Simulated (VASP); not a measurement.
Set up this calculation in VASP 6.6.1, as the native input.

- Task: electric field gradients
- Functional: revPBE
- Potentials or basis: VASP PAW PBE potentials, release 64 (Sn_d, Cd, S)
- Cutoff: 520 eV
- k mesh: 4 × 4 × 3
- Occupations: fermi-dirac, width 0.01 eV
- Spin: no spin polarisation
- Dipole correction: no
- Further INCAR settings: LREAL = Auto; ALGO = Normal; EDIFF = 1e-08; NBANDS = 167

The structure of Cd15SnS16 (a cell with a defect) lies in POSCAR:

```
Cd15SnS16
1.0
    8.3000000000      0.0000000000      0.0000000000
   -4.1500000000      7.1880108514      0.0000000000
    0.0000000000      0.0000000000     13.4740000000
Sn Cd S
1 15 16
Direct
    0.1666666666      0.3333333334      0.0000000000
    0.1666666666      0.3333333334      0.5000000000
    0.1666666666      0.8333333334      0.0000000000
    0.1666666666      0.8333333334      0.5000000000
    0.6666666666      0.3333333334      0.0000000000
    0.6666666666      0.3333333334      0.5000000000
    0.6666666666      0.8333333334      0.0000000000
    0.6666666666      0.8333333334      0.5000000000
    0.3333333334      0.1666666666      0.2500000000
    0.3333333334      0.1666666666      0.7500000000
    0.3333333334      0.6666666666      0.2500000000
    0.3333333334      0.6666666666      0.7500000000
    0.8333333334      0.1666666666      0.2500000000
    0.8333333334      0.1666666666      0.7500000000
    0.8333333334      0.6666666666      0.2500000000
    0.8333333334      0.6666666666      0.7500000000
    0.1666666666      0.3333333334      0.1875000000
    0.1666666666      0.3333333334      0.6875000000
    0.1666666666      0.8333333334      0.1875000000
    0.1666666666      0.8333333334      0.6875000000
    0.6666666666      0.3333333334      0.1875000000
    0.6666666666      0.3333333334      0.6875000000
    0.6666666666      0.8333333334      0.1875000000
    0.6666666666      0.8333333334      0.6875000000
    0.3333333334      0.1666666666      0.4375000000
    0.3333333334      0.1666666666      0.9375000000
    0.3333333334      0.6666666666      0.4375000000
    0.3333333334      0.6666666666      0.9375000000
    0.8333333334      0.1666666666      0.4375000000
    0.8333333334      0.1666666666      0.9375000000
    0.8333333334      0.6666666666      0.4375000000
    0.8333333334      0.6666666666      0.9375000000
```

The input as run:

INCAR

```
SYSTEM = Cd15SnS16
ALGO = Normal
EDIFF = 1E-8
ENCUT = 520
GGA = RE
ISIF = 2
ISMEAR = -1
LASPH = .TRUE.
LCHARG = .FALSE.
LEFG = .TRUE.
LREAL = Auto
LUSENCCL = .FALSE.
LWAVE = .FALSE.
NBANDS = 167
NELM = 100
PREC = Accurate
SIGMA = 0.01
```

KPOINTS

```
k-points
0
G
  4 4 3
  0 0 0
```

Potentials or basis: VASP PAW PBE potentials, release 64 (Sn_d, Cd, S).

Launch:

```sh
$ cat potpaw_PBE.64/Sn_d/POTCAR potpaw_PBE.64/Cd/POTCAR potpaw_PBE.64/S/POTCAR > POTCAR
$ mpirun -np 1 vasp_std > vasp.out
```

It gave:

- Pressure: 5.3 GPa
- Largest force: 1.375 eV/Å
- Band gap on the k mesh: zero (bands 145 and 146 overlap by 0.02 eV)
- Largest electric field gradient by atom: Sn +0.6; Cd -2.5, +7.9, -3.5, -9.8, +2.9, -6.7, -1.7 (each value once); S -2.3, +1.1, -1.7, -1.4, +3.2, -5.1, +2.4, -0.4 (each value once) V/Å²

Caveat: without QUAD_EFG the Cq values of the log hold for a quadrupole moment of 1 mb, not for the nuclei; the PAW data sets were made with another functional, which shifts forces and pressure a little; spin-orbit coupling is left out, which moves the levels of the heavy elements.

It took 2.2 min on 1 × NVIDIA H100 80GB with 1 thread of Intel Xeon 8481C (shared host), peak memory 2 GiB.
